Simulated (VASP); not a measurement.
Input of a VASP 6.6.1 run:

Contents of INCAR:

```
SYSTEM = C
ALGO = Normal
EDIFF = 1E-6
ENCUT = 600
GGA = PS
GGA_COMPAT = .False.
ISIF = 2
ISMEAR = 0
LASPH = .True.
LCHARG = .False.
LREAL = .False.
LWAVE = .False.
NBANDS = 11
NELM = 120
PREC = Accurate
SIGMA = 0.1
```

Contents of KPOINTS:

```
k-points
0
Gamma
  16 16 4
  0 0 0
```

Contents of POSCAR:

```
C
1.0
    2.5331219734     -0.0026772255     -0.0075404424
   -1.2688795320      2.2258019997      0.0075139273
   -0.0261680763      0.0150018939      8.9233992615
C
2
Direct
    0.3242302396      0.6528168650     -0.0002100002
    0.6757697604      0.3471831350      0.0002100002
```

Potentials or basis: VASP PAW PBE potentials, release 64 (C).

Command:

```bash
$ cat potpaw_PBE.64/C/POTCAR > POTCAR
$ mpirun -np 1 vasp_std > vasp.out
```

Q: Estimate the largest force.

A: 2.503 eV/Å.

Forces on the atoms (eV/Å):
```
C    0.517  2.448  0.064
C   -0.517 -2.448 -0.064
```

Caveat: the cell differs from its parent crystal (atoms moved at random and the cell strained at random); there is no dipole correction, which matters where the two faces differ; the PAW data sets were made with another functional, which shifts forces and pressure a little.

The PBEsol single point behind this (2 atoms in its input) took 7.9 min of wall time on one MPI rank of Intel Xeon 8259CL. The host was shared, so the time is rough.
